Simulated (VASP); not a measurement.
# Ga2O3 (P1) in VASP: single point with PBE

Aim: the single point of Ga2O3 with PBE.

Everything below comes from runs of VASP 6.6.1. Logs are shortened: lines on timing, memory, paths and dates and some standing lists are left out, and cuts for length are marked.

## (1) The cell of the first run

The typed cell holds 10 atoms: a = 4.873 Å, b = 4.855 Å, c = 5.163 Å, α = 61.77°, β = 89.96°, γ = 59.19°.

## (2) Single point, PBE

The input, INCAR:

```
  ALGO = Normal
  EDIFF = 1E-6
  ENCUT = 600
  GGA = PE
  GGA_COMPAT = False
  ISIF = 2
  ISMEAR = -1
  LASPH = True
  LCHARG = True
  LELF = True
  LREAL = False
  LVHAR = True
  LWAVE = False
  NBANDS = 55
  NELM = 120
  PREC = Accurate
  SIGMA = 0.1
```

The input, KPOINTS:

```
Automatic mesh
0
Gamma
  5 5 4
  0.5 0.5 0
```

The input, POSCAR:

```
Ga2O3
1.0
    2.4113590000      4.2348790000     -0.0168240000
   -2.3925050000      4.2239940000      0.0213950000
   -2.4331360000      1.4067380000      4.3313710000
Ga O
4 6
Direct
    0.3787560000      0.2692520000      0.0759570000
    0.1426040000      0.7017260000      0.4365810000
    0.6520940000      0.6986230000      0.9412380000
    0.8400530000      0.3049280000      0.5465280000
    0.5553000000      0.2004340000      0.7260720000
    0.2761820000      0.7687400000      0.7657790000
    0.9470590000      0.5052100000      0.7438420000
    0.4750560000      0.7717480000      0.2686660000
    0.7406120000      0.2020560000      0.2426600000
    0.0522790000      0.5089700000      0.2419070000
```

Potentials or basis: VASP PAW PBE potentials, release 64 (Ga_d, O).

The run is started by

```sh
> cat potpaw_PBE.64/Ga_d/POTCAR potpaw_PBE.64/O/POTCAR > POTCAR
> mpirun -np 1 vasp_std > vasp.out
```

OUTCAR:

```text
EDIFF = 1E-6
   ENCUT = 600
   GGA = PE
   ISIF = 2
   ISMEAR = -1
   LASPH = True
   LREAL = False
   NELM = 120
   PREC = Accurate

 ion  position               nearest neighbor table
   1  0.379  0.269  0.076-   9 1.76   8 1.90  10 1.91   6 1.94   7 2.09   5 2.10   2 2.76   3 2.82
                             3 2.84   3 2.90
   2  0.143  0.702  0.437-  10 1.84   9 1.89   5 1.94   8 1.94   7 1.96   6 2.04   1 2.76   4 2.80
                             4 2.84   4 2.87
   3  0.652  0.699  0.941-   6 1.83   7 1.87   5 1.91   9 1.95  10 1.97   8 2.00   4 2.61   1 2.82
                             1 2.84   1 2.90
   4  0.840  0.305  0.547-   8 1.78   5 1.82   7 1.93   9 1.98  10 2.02   6 2.03   3 2.61   2 2.80
                             2 2.84   2 2.87
   5  0.555  0.200  0.726-   4 1.82   3 1.91   2 1.94   1 2.10
   6  0.276  0.769  0.766-   3 1.83   1 1.94   4 2.03   2 2.04
   7  0.947  0.505  0.744-   3 1.87   4 1.93   2 1.96   1 2.09
   8  0.475  0.772  0.269-   4 1.78   1 1.90   2 1.94   3 2.00
   9  0.741  0.202  0.243-   1 1.76   2 1.89   3 1.95   4 1.98
  10  0.052  0.509  0.242-   2 1.84   1 1.91   3 1.97   4 2.02

  LATTYP: Found a triclinic cell.
 ALAT       =     8.5683073804
 B/A-ratio  =     0.5606741389
 C/A-ratio  =     0.8289114490
 COS(alpha) =     0.0060991370
 COS(beta)  =     0.4417903053
 COS(gamma) =     0.8482833443

  Lattice vectors:

 A1 = (   7.2370000000,  -1.3958530000,  -4.3695900000)
 A2 = (   4.8038640000,   0.0108850000,  -0.0382190000)
 A3 = (   0.0217770000,  -5.6416170000,  -4.3145470000)

Analysis of symmetry for initial positions (statically):
=====================================================================
 Subroutine PRICEL returns:
 Original cell was already a primitive cell.

 Routine SETGRP: Setting up the symmetry group for a
 triclinic supercell.

 Subroutine GETGRP returns: Found  1 space group operations
 (whereof  1 operations were pure point group operations)
 out of a pool of  2 trial point group operations.

The static configuration has the point symmetry C_1 .

Analysis of symmetry for dynamics (positions and initial velocities):
=====================================================================
 Subroutine PRICEL returns:
 Original cell was already a primitive cell.

 Routine SETGRP: Setting up the symmetry group for a
 triclinic supercell.

 Subroutine GETGRP returns: Found  1 space group operations
 (whereof  1 operations were pure point group operations)
 out of a pool of  2 trial point group operations.

The dynamic configuration has the point symmetry C_1 .

 Subroutine INISYM returns: Found  1 space group operations
 (whereof  1 operations are pure point group operations),
 and found     1 'primitive' translations

----------------------------------------------------------------------------------------

                                     Primitive cell

  volume of cell :      87.5935

  direct lattice vectors                    reciprocal lattice vectors
     2.411359000  4.234879000 -0.016824000     0.208526831  0.117711632  0.078909129
    -2.392505000  4.223994000  0.021395000    -0.209678870  0.118770906 -0.156360828
    -2.433136000  1.406738000  4.331371000     0.001845682 -0.000129456  0.231952633

  length of vectors
     4.873308467  4.854550776  5.163316505     0.252123220  0.287263755  0.231960012

  position of ions in fractional coordinates (direct lattice)
     0.378756000  0.269252000  0.075957000
     0.142604000  0.701726000  0.436581000
     0.652094000  0.698623000  0.941238000
     0.840053000  0.304928000  0.546528000
     0.555300000  0.200434000  0.726072000
     0.276182000  0.768740000  0.765779000
     0.947059000  0.505210000  0.743842000
     0.475056000  0.771748000  0.268666000
     0.740612000  0.202056000  0.242660000
     0.052279000  0.508970000  0.241907000

  ion indices of the primitive-cell ions
   primitive index   ion index
                 1           1
                 2           2
                 3           3
                 4           4
                 5           5
                 6           6
                 7           7
                 8           8
                 9           9
                10          10

----------------------------------------------------------------------------------------

 KPOINTS: Automatic mesh

Automatic generation of k-mesh.
 Grid dimensions read from file:
 generate k-points for:    5    5    4

 Generating k-lattice:

  Cartesian coordinates                     Fractional coordinates (reciprocal lattice)
     0.041705366  0.023542326  0.015781826     0.200000000 -0.000000000  0.000000000
    -0.041935774  0.023754181 -0.031272166     0.000000000  0.200000000  0.000000000
     0.000461421 -0.000032364  0.057988158    -0.000000000  0.000000000  0.250000000

  Length of vectors
     0.050424644  0.057452751  0.057990003

  Shift w.r.t. Gamma in fractional coordinates (k-lattice)
     0.500000000  0.500000000  0.000000000

 Subroutine IBZKPT returns following result:
 ===========================================

 Found     51 irreducible k-points:

 Following reciprocal coordinates:
            Coordinates               Weight
  0.100000  0.100000  0.000000      2.000000
  0.300000  0.100000 -0.000000      2.000000
  0.500000  0.100000 -0.000000      2.000000
 -0.300000  0.100000  0.000000      2.000000
 -0.100000  0.100000  0.000000      2.000000
  0.100000  0.300000  0.000000      2.000000
[... 16 lines left out ...]
 -0.100000  0.300000  0.250000      2.000000
  0.100000  0.500000  0.250000      2.000000
 [... further k-points ...]
   k-points           NKPTS =     51   k-points in BZ     NKDIM =     51   number of bands    NBANDS=     55
   number of dos      NEDOS =    301   number of ions     NIONS =     10
   total plane-waves  NPLWV =  67200
   dimension x,y,z NGX =    40 NGY =   40 NGZ =   42
   dimension x,y,z NGXF=    80 NGYF=   80 NGZF=   84
   ions per type =               4   6
   NGX,Y,Z   is equivalent  to a cutoff of  13.65, 13.70, 13.52 a.u.
   NGXF,Y,Z  is equivalent  to a cutoff of  27.29, 27.40, 27.05 a.u.
 SYSTEM =  unknown system
   PREC   = accura    normal or accurate (medium, high low for compatibility)
   ISTART =      0    job   : 0-new  1-cont  2-samecut
   ICHARG =      2    charge: 1-file 2-atom 10-const
   ISPIN  =      1    spin polarized calculation?
   LNONCOLLINEAR =      F non collinear calculations
   LSORBIT =      F    spin-orbit coupling
   LASPH  =      T    aspherical Exc in radial PAW
   ENCUT  =  600.0 eV  44.10 Ry    6.64 a.u.   9.73  9.70 10.31*2*pi/ulx,y,z
   NELM   =    120;   NELMIN=  2; NELMDL= -5     # of ELM steps
   EDIFF  = 0.1E-05   stopping-criterion for ELM
   LREAL  =      F    real-space projection
   EDIFFG = 0.1E-04   stopping-criterion for IOM
   NSW    =      0    number of steps for IOM
   IBRION =     -1    ionic relax: 0-MD 1-quasi-New 2-CG
   NFREE  =      0    steps in history (QN), initial steepest desc. (CG)
   ISIF   =      2    stress and relaxation
   ISYM   =      2    0-nonsym 1-usesym 2-fastsym
   POTIM  = 0.5000    time-step for ionic-motion
   TEBEG  =    0.0;   TEEND  =   0.0 temperature during run
   PSTRESS=    0.0 pullay stress
   NELECT =      88.0000    total number of electrons
   NUPDOWN=      -1.0000    fix difference up-down
   EMIN   =  10.00;   EMAX   =-10.00  energy-range for DOS
   EFERMI =   0.00;   METHOD = LEGACY
   ISMEAR =    -1;   SIGMA  =   0.10  broadening in eV -4-tet -1-fermi 0-gaus
   EFERMI_NEDOS =   21; number of points for ismear=-14 and -15
   IALGO  =     38    algorithm
   IMIX   =      4    mixing-type and parameters
     AMIX     =   0.40;   BMIX     =  1.00
     AMIX_MAG =   1.60;   BMIX_MAG =  1.00
  volume/ion in A,a.u.               =       8.76        59.11
  Fermi-wavevector in a.u.,A,eV,Ry     =   1.639627  3.098446 36.577601  2.688378
  Thomas-Fermi vector in A             =   2.730401
   LORBIT       =      0    0 simple, 1 ext, 2 COOP (PROOUT), +10 PAW based schemes
   GGA     = PE    functional components
   LHFCALC =     F    Hartree Fock is set to
   AEXX    =    0.0000 exact exchange contribution
   IVDW    =     0    specifies the selected vdW correction
   LEPSILON=     F    determine dielectric tensor
   LRPA    =     F    only Hartree local field effects (RPA)
 non-spin polarized calculation
  energy-cutoff  :      600.00
  volume of cell :       87.59
 maximum number of plane-waves:      2940
   NGX = 19   NGY = 19   NGZ = 21

 number of electron      87.9999999 magnetization

 Free energy of the ion-electron system (eV)
  ---------------------------------------------------
  ext. energy  EPLUGINS =         0.00000000
  ---------------------------------------------------
  free energy    TOTEN  =       -57.02889860 eV

  energy without entropy =      -57.02889860  energy(sigma->0) =      -57.02889860

 E-fermi :   7.9126     XC(G=0): -12.7415

 val. band max:        5.7278930169   @ k =   0.3000   0.1000  -0.0000
 cond. band min:       9.8128752766   @ k =   0.1000   0.1000   0.0000
 fundamental gap:      4.0849822597
 Fermi energy:         7.9126469139

 k-point     1 :       0.1000    0.1000    0.0000
  band No.  band energies     occupation
      1     -14.3317      2.00000
      2     -12.3638      2.00000
      3     -12.0846      2.00000
      4     -11.7377      2.00000
      5     -11.5344      2.00000
      6     -11.4137      2.00000
[... 47 lines left out ...]
     54      18.2851      0.00000
     55      19.2825      0.00000

 k-point     2 :       0.3000    0.1000   -0.0000
  band No.  band energies     occupation
      1     -14.0786      2.00000
      2     -12.4057      2.00000
      3     -12.2709      2.00000
      4     -11.7951      2.00000
      5     -11.5717      2.00000
      6     -11.4697      2.00000
[... 1268 lines left out ...]
 k-point    24 :       0.1000    0.5000    0.2500
  band No.  band energies     occupation
      1     -13.5602      2.00000
      2     -12.9106      2.00000
      3     -12.1867      2.00000
      4     -11.9573      2.00000
      5     -11.6626      2.00000
      6     -11.4772      2.00000
[... 47 lines left out ...]
     54      18.1443      0.00000
     55      18.9178      0.00000

 [... further k-points ...]

------------------------ aborting loop because EDIFF is reached ----------------------------------------

  FORCE on cell =-STRESS in cart. coord.  units (eV):
  Direction    XX          YY          ZZ          XY          YZ          ZX
  --------------------------------------------------------------------------------------
  -------------------------------------------------------------------------------------
  Total       23.0945272     23.2032952     24.1472495      1.2409631      1.0659969      2.4900539
  in kB      422.4233777    424.4128591    441.6787844     22.6985298     19.4982138     45.5457242
  external PRESSURE =     429.5050071 kB  Pullay stress =       0.0000000 kB

 VOLUME and BASIS-vectors are now :
 -----------------------------------------------------------------------------
  energy-cutoff  :      600.00
  volume of cell :       87.59
      direct lattice vectors                 reciprocal lattice vectors
     2.411359000  4.234879000 -0.016824000     0.208526831  0.117711632  0.078909129
    -2.392505000  4.223994000  0.021395000    -0.209678870  0.118770906 -0.156360828
    -2.433136000  1.406738000  4.331371000     0.001845682 -0.000129456  0.231952633

 POSITION                                       TOTAL-FORCE (eV/Angst)
 -----------------------------------------------------------------------------------
      0.08432      2.84816      0.32839        -1.182066     -2.026928     -0.967933
     -2.39727      4.18215      1.90361        -0.183107      0.827006      0.049465
     -2.38919      7.03659      4.08083         0.091150      0.824556     -1.712312
     -0.03365      5.61436      2.35961         2.915812      1.056635      3.383652
     -0.90714      4.21965      3.13983         0.036859     -1.267043      1.801020
     -3.03648      5.49400      3.32867        -2.169885      0.001606     -1.846373
     -0.73489      7.19108      3.21673         0.737303     -0.393146      0.577117
     -1.35458      5.64961      1.17221        -3.392389      0.226570     -2.535772
      0.71204      4.33124      1.04291         2.215859      1.320023      1.336406
     -1.68024      2.71158      1.05780         0.930463     -0.569279     -0.085270
 -----------------------------------------------------------------------------------
    total drift:                                0.000686      0.000562      0.000512

  FREE ENERGIE OF THE ION-ELECTRON SYSTEM (eV)
  ---------------------------------------------------
  free  energy   TOTEN  =       -57.0288985963 eV

  energy  without entropy=      -57.0288985955  energy(sigma->0) =      -57.02889860
```

Run time: 4.8 min. Hardware: 1 thread of Oxide Virtual Turin-like, shared host; peak memory 0.35 GiB.

What came out:

```
Free energy            : -57.0289 eV
Pressure               : 43.0 GPa
Largest force          : 4.590 eV/Å
Band gap on the k mesh : 4.08 eV (least direct gap 4.13 eV)
```

Forces on the atoms (eV/Å):
```
Ga  -1.182 -2.027 -0.968
Ga  -0.183  0.827  0.049
Ga   0.091  0.825 -1.712
Ga   2.916  1.057  3.384
O    0.037 -1.267  1.801
O   -2.170  0.002 -1.846
O    0.737 -0.393  0.577
O   -3.392  0.227 -2.536
O    2.216  1.320  1.336
O    0.930 -0.569 -0.085
```

Caveat: the cell stands under pressure; a shifted mesh leaves out Γ, where band edges can lie; forces of over 1 eV/Å act on the atoms, so gaps and moduli don't describe the material at rest. A k mesh can miss the band edges.
